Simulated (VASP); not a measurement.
# MgGaF5 (Immm) in VASP: single point with PBE

Aim: the single point of MgGaF5 with PBE.

Program: VASP 6.6.1. These are calculated values, not measurements. Logs are shortened: lines on timing, memory, paths and dates and some standing lists are left out, and cuts for length are marked.

## (1) The cell of the first run

It takes space group Immm (No. 71, orthorhombic). Conventional cell: a = 3.599 Å, b = 6.220 Å, c = 7.383 Å, α = 90.00°, β = 90.00°, γ = 90.00°. Mg (site symmetry mmm) has 6 F at 1.92 to 2.22 Å within 2.5 Å. Ga (site symmetry mmm) has 6 F at 1.77 to 1.80 Å within 2.4 Å. F (site symmetry mm2) has 1 Ga at 1.77 Å and 1 Mg at 1.92 Å within 2.4 Å. Within 2.4 Å of F (site symmetry mmm) lie 2 Ga at 1.80 Å. F (site symmetry m2m) has 1 Ga at 1.80 Å and 2 Mg at 2.22 Å within 2.4 Å.

## (2) Single point, PBE

Input file INCAR:

```
PREC     = Accurate       # precision mode
ENCUT    = 600            # plane-wave cutoff, eV
EDIFF    = 1E-6           # SCF threshold, eV
ISMEAR   = -1             # smearing method
SIGMA    = 0.014          # smearing width, eV
LREAL    = F              # projectors in reciprocal space
LASPH    = T              # aspherical terms in the spheres
NELM     = 120            # most SCF steps
ALGO     = Normal         # electronic algorithm
ISIF     = 2              # what is computed and relaxed
LWAVE    = F              # write WAVECAR
LCHARG   = F              # write CHGCAR
GGA      = PE             # functional
NBANDS   = 34             # bands
GGA_COMPAT= F
```

Input file KPOINTS:

```
regular mesh
0
Gamma
  7 7 7
```

Input file POSCAR:

```
MgGaF5
1.0
    0.0000000000      0.0000000000      3.5991090000
    3.6915500000     -3.1099840000      1.7995540000
    3.6915500000      3.1099840000     -1.7995540000
Mg Ga F
1 1 5
Direct
    0.0000000000      0.0000000000      0.0000000000
    0.0000000000      0.5000000000      0.5000000000
    0.0000000000      0.7400000000      0.7400000000
    0.0000000000      0.2600000000      0.2600000000
    0.5000000000      0.5000000000      0.5000000000
    0.7100000000      0.7900000000      0.2100000000
    0.2900000000      0.2100000000      0.7900000000
```

Potentials or basis: VASP PAW PBE potentials, release 64 (Mg, Ga_d, F).

Launch:

```
$ cat potpaw_PBE.64/Mg/POTCAR potpaw_PBE.64/Ga_d/POTCAR potpaw_PBE.64/F/POTCAR > POTCAR
$ mpirun -np 1 vasp_std > vasp.out
```

OUTCAR:

```text
PREC = Accurate
   ENCUT = 600
   EDIFF = 1E-6
   ISMEAR = -1
   LREAL = F
   LASPH = T
   NELM = 120
   ISIF = 2
   GGA = PE

 ion  position               nearest neighbor table
   1  0.000  0.000  0.000-   3 1.92   4 1.92   6 2.22   7 2.22   6 2.22   7 2.22
   2  0.000  0.500  0.500-   3 1.77   4 1.77   5 1.80   5 1.80   7 1.80   6 1.80
   3  0.000  0.740  0.740-   2 1.77   1 1.92
   4  0.000  0.260  0.260-   2 1.77   1 1.92
   5  0.500  0.500  0.500-   2 1.80   2 1.80
   6  0.710  0.790  0.210-   2 1.80   1 2.22   1 2.22
   7  0.290  0.210  0.790-   2 1.80   1 2.22   1 2.22

  LATTYP: Found a body centered orthorhombic cell.
 ALAT       =     3.5991090000
 B/A-ratio  =     1.7281966176
 C/A-ratio  =     2.0513688249

  Lattice vectors:

 A1 = (  -3.6915500000,   3.1099840000,  -1.7995540000)
 A2 = (  -3.6915500000,  -3.1099840000,   1.7995540000)
 A3 = (   3.6915500000,   3.1099840000,   1.7995550000)

Analysis of symmetry for initial positions (statically):
=====================================================================
 Subroutine PRICEL returns:
 Original cell was already a primitive cell.

 Routine SETGRP: Setting up the symmetry group for a
 body centered orthorhombic supercell.

 Subroutine GETGRP returns: Found  8 space group operations
 (whereof  8 operations were pure point group operations)
 out of a pool of  8 trial point group operations.

The static configuration has the point symmetry D_2h.

Analysis of symmetry for dynamics (positions and initial velocities):
=====================================================================
 Subroutine PRICEL returns:
 Original cell was already a primitive cell.

 Routine SETGRP: Setting up the symmetry group for a
 body centered orthorhombic supercell.

 Subroutine GETGRP returns: Found  8 space group operations
 (whereof  8 operations were pure point group operations)
 out of a pool of  8 trial point group operations.

The dynamic configuration has the point symmetry D_2h.

 Subroutine INISYM returns: Found  8 space group operations
 (whereof  8 operations are pure point group operations),
 and found     1 'primitive' translations
[... 89 lines left out ...]
   total plane-waves  NPLWV =  52920
   dimension x,y,z NGX =    30 NGY =   42 NGZ =   42
   dimension x,y,z NGXF=    60 NGYF=   84 NGZF=   84
   ions per type =               1   1   5
   NGX,Y,Z   is equivalent  to a cutoff of  13.86, 13.55, 13.55 a.u.
   NGXF,Y,Z  is equivalent  to a cutoff of  27.71, 27.11, 27.11 a.u.
 SYSTEM =  unknown system
   PREC   = accura    normal or accurate (medium, high low for compatibility)
   ISTART =      0    job   : 0-new  1-cont  2-samecut
   ICHARG =      2    charge: 1-file 2-atom 10-const
   ISPIN  =      1    spin polarized calculation?
   LNONCOLLINEAR =      F non collinear calculations
   LSORBIT =      F    spin-orbit coupling
   LASPH  =      T    aspherical Exc in radial PAW
   ENCUT  =  600.0 eV  44.10 Ry    6.64 a.u.   7.19 10.29 10.29*2*pi/ulx,y,z
   NELM   =    120;   NELMIN=  2; NELMDL= -5     # of ELM steps
   EDIFF  = 0.1E-05   stopping-criterion for ELM
   LREAL  =      F    real-space projection
[... 7 lines left out ...]
   TEBEG  =    0.0;   TEEND  =   0.0 temperature during run
   PSTRESS=    0.0 pullay stress
   NELECT =      50.0000    total number of electrons
   NUPDOWN=      -1.0000    fix difference up-down
   EMIN   =  10.00;   EMAX   =-10.00  energy-range for DOS
   EFERMI =   0.00;   METHOD = LEGACY
   ISMEAR =    -1;   SIGMA  =   0.01  broadening in eV -4-tet -1-fermi 0-gaus
   EFERMI_NEDOS =   21; number of points for ismear=-14 and -15
   IALGO  =     38    algorithm
   IMIX   =      4    mixing-type and parameters
     AMIX     =   0.40;   BMIX     =  1.00
     AMIX_MAG =   1.60;   BMIX_MAG =  1.00
  volume/ion in A,a.u.               =      11.81        79.67
  Fermi-wavevector in a.u.,A,eV,Ry     =   1.384631  2.616574 26.085148  1.917204
  Thomas-Fermi vector in A             =   2.509117
   LORBIT       =      0    0 simple, 1 ext, 2 COOP (PROOUT), +10 PAW based schemes
   GGA     = PE    functional components
   LHFCALC =     F    Hartree Fock is set to
   AEXX    =    0.0000 exact exchange contribution
   IVDW    =     0    specifies the selected vdW correction
   LEPSILON=     F    determine dielectric tensor
   LRPA    =     F    only Hartree local field effects (RPA)
 non-spin polarized calculation
  energy-cutoff  :      600.00
  volume of cell :       82.64
 maximum number of plane-waves:      2785
 NGX is ok and might be reduce to    30

 number of electron      49.9999991 magnetization

 Free energy of the ion-electron system (eV)
  ---------------------------------------------------
  ext. energy  EPLUGINS =         0.00000000
  ---------------------------------------------------
  free energy    TOTEN  =       -33.20321104 eV

  energy without entropy =      -33.20321104  energy(sigma->0) =      -33.20321104

 E-fermi :  -1.0753     XC(G=0):  -9.5575

 val. band max:       -1.3484209031   @ k =   0.0000   0.0000   0.0000
 cond. band min:       4.9443018418   @ k =   0.0000   0.0000   0.0000
 fundamental gap:      6.2927227449
 Fermi energy:        -1.0753182361

 k-point     1 :       0.0000    0.0000    0.0000
  band No.  band energies     occupation
      1     -23.2069      2.00000
      2     -22.0936      2.00000
      3     -21.8054      2.00000
      4     -21.5829      2.00000
      5     -21.5519      2.00000
      6     -11.6619      2.00000
[... 877 lines left out ...]
     33      14.4156      0.00000
     34      15.3448      0.00000

 [... further k-points ...]
[... 5 lines left out ...]
  --------------------------------------------------------------------------------------
  -------------------------------------------------------------------------------------
  Total        9.5224162      8.8818852      7.0427620      0.0000000      0.0000014      0.0000000
  in kB      184.6145130    172.1963067    136.5405630      0.0000000      0.0000277      0.0000000
  external PRESSURE =     164.4504609 kB  Pullay stress =       0.0000000 kB

 VOLUME and BASIS-vectors are now :
 -----------------------------------------------------------------------------
  energy-cutoff  :      600.00
  volume of cell :       82.64
      direct lattice vectors                 reciprocal lattice vectors
     0.000000000  0.000000000  3.599109000     0.000000000  0.160772487  0.277846545
     3.691550000 -3.109984000  1.799554000     0.135444461 -0.160772531  0.000000000
     3.691550000  3.109984000 -1.799554000     0.135444461  0.160772531  0.000000000

 POSITION                                       TOTAL-FORCE (eV/Angst)
 -----------------------------------------------------------------------------------
      0.00000      0.00000      0.00000         0.000000      0.000000     -0.000000
      3.69155      0.00000      0.00000         0.000000      0.000000     -0.000000
      5.46349      0.00000      0.00000         3.038806      0.000000      0.000000
      1.91961      0.00000      0.00000        -3.038806      0.000000      0.000000
      3.69155      0.00000      1.79955         0.000000      0.000000      0.000000
      3.69155     -1.80379      3.59911         0.000000     -2.975502     -0.000000
      3.69155      1.80379      0.00000         0.000000      2.975502      0.000000
 -----------------------------------------------------------------------------------
    total drift:                                0.000000      0.000000     -0.000000

  FREE ENERGIE OF THE ION-ELECTRON SYSTEM (eV)
  ---------------------------------------------------
  free  energy   TOTEN  =       -33.2032110397 eV

  energy  without entropy=      -33.2032110397  energy(sigma->0) =      -33.20321104
```

stdout:

```text
POSCAR found type information on POSCAR MgGaF
 POSCAR found :  3 types and       7 ions
 scaLAPACK will be used
 LDA part: xc-table for (Slater+PW92), standard interpolation
 POSCAR, INCAR and KPOINTS ok, starting setup
 FFT: planning ... GRIDC
 FFT: planning ... GRID_SOFT
 FFT: planning ... GRID
 WAVECAR not read
 entering main loop
```

It took 3.2 min on 1 thread of Intel Xeon Platinum 8259CL at 2.50GHz (Skylake/Cascade Lake), shared host; peak memory 0.35 GiB.

Results:

```
Free energy            : -33.2032 eV
Pressure               : 16.4 GPa
Largest force          : 3.039 eV/Å
Band gap on the k mesh : 6.29 eV
```

Forces on the atoms (eV/Å):
```
Mg   0.000  0.000  0.000
Ga   0.000  0.000  0.000
F    3.039  0.000  0.000
F   -3.039  0.000  0.000
F    0.000  0.000  0.000
F    0.000 -2.976  0.000
F    0.000  2.976  0.000
```

Stress tensor (GPa, compression positive):
```
18.46  0.00  0.00
 0.00 17.22  0.00
 0.00  0.00 13.65
```

Caveat: the cell stands under pressure; forces of over 1 eV/Å act on the atoms, so gaps and moduli don't describe the material at rest. A k mesh can miss the band edges.
